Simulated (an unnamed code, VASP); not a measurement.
BaZrO3: VASP beside the unnamed code

Contents of POSCAR:

```
BaZrO3
1.0
    4.6938113399      0.0000000000      0.0000000000
    0.0000000000      4.6938113399      0.0000000000
    0.0000000000      0.0000000000      3.3185246173
Ba Zr O
1 1 3
Direct
    0.5000000000      0.5000000000      0.5000000000
    0.0000000000      0.0000000000      0.0000000000
    0.5000000000      0.0000000000      0.0000000000
    0.0000000000      0.5000000000      0.0000000000
    0.0000000000      0.0000000000      0.5000000000
```

File INCAR.step1:

```
  PREC = Accurate
  ENCUT = 520
  ISMEAR = 0
  SIGMA = 0.05
  LREAL = False
  LASPH = True
  NELM = 100
  NBANDS = 28
  GGA = PE
  ALGO = Normal
  EDIFF = 1E-4
  LWAVE = True
  LCHARG = False
```

Contents of INCAR.step2:

```
  PREC = Accurate
  ENCUT = 520
  EDIFF = 1E-6
  ISMEAR = 0
  SIGMA = 0.05
  LREAL = False
  LASPH = True
  NELM = 100
  ALGO = Normal
  ISIF = 2
  LWAVE = False
  LCHARG = False
  METAGGA = R2SCAN
  LMIXTAU = True
  NBANDS = 28
  ISTART = 1
```

The input KPOINTS:

```
Automatic mesh
0
Gamma
  6 6 6
```

Input for the unnamed code:

```yaml
crystal:
  lattice:
    - [4.6938113399, 0.0, 0.0]
    - [0.0, 4.6938113399, 0.0]
    - [0.0, 0.0, 3.3185246173]
  atoms:
    - { symbol: Ba, position: [0.5, 0.5, 0.5] }
    - { symbol: Zr, position: [0.0, 0.0, 0.0] }
    - { symbol: O, position: [0.5, 0.0, 0.0] }
    - { symbol: O, position: [0.0, 0.5, 0.0] }
    - { symbol: O, position: [0.0, 0.0, 0.5] }
basis:
  ecutwfc: 500
kpoints:
  mp_grid: { grid: [6, 6, 6] }
hamiltonian:
  xc: r2scan
scf:
  occupations: { method: gaussian, width: 0.05 }
output:
  forces: true
  stress: true
  eigenvalues: true
```

Alike in both runs: task single point; functional r2SCAN; k mesh 6 × 6 × 6; occupations gaussian, width 0.05 eV; no spin polarisation.

|  | VASP | unnamed code |
| --- | --- | --- |
| version | VASP 6.6.1 | unnamed code |
| potentials or method | VASP PAW PBE potentials, release 64 (Ba_sv, Zr_sv, O) | scalar-relativistic, plane waves, PAW |
| plane-wave cutoff (eV) | 520 | 500 |
| valence electrons in the cell | 40 | 40 |

```csv
,VASP,unnamed code,unnamed code less VASP
gap on the k mesh at the Fermi level (eV),0.08,0.18,+0.098
least direct gap on the mesh (eV),0.08,0.18,+0.098
```

VASP's potentials were made for PBE, not for r2SCAN. With one functional, cell and mesh, what is left measures potentials, basis and numerics.

Spin-orbit coupling is off throughout.

Cost of the runs:

|  | VASP | unnamed code |
| --- | --- | --- |
| wall time | not given | 11 s |
| run on | 1 core | 1 thread |
| processor | Intel Xeon Platinum 8488C (Sapphire Rapids) | virtual AMD Turin (Zen 5) |
| launch command | `mpirun -np 1 vasp_std > vasp.out` | `dft run input.yaml --threads 1 --pin off --max-ram 2560MiB --backend cpu --events-out ev --progress --plain --runs-dir out` |

Each run was timed once on a host shared with other jobs, which can slow it. A run may also have computed things that aren't shown. The unnamed code was a development build. These times show the scale of the cost.
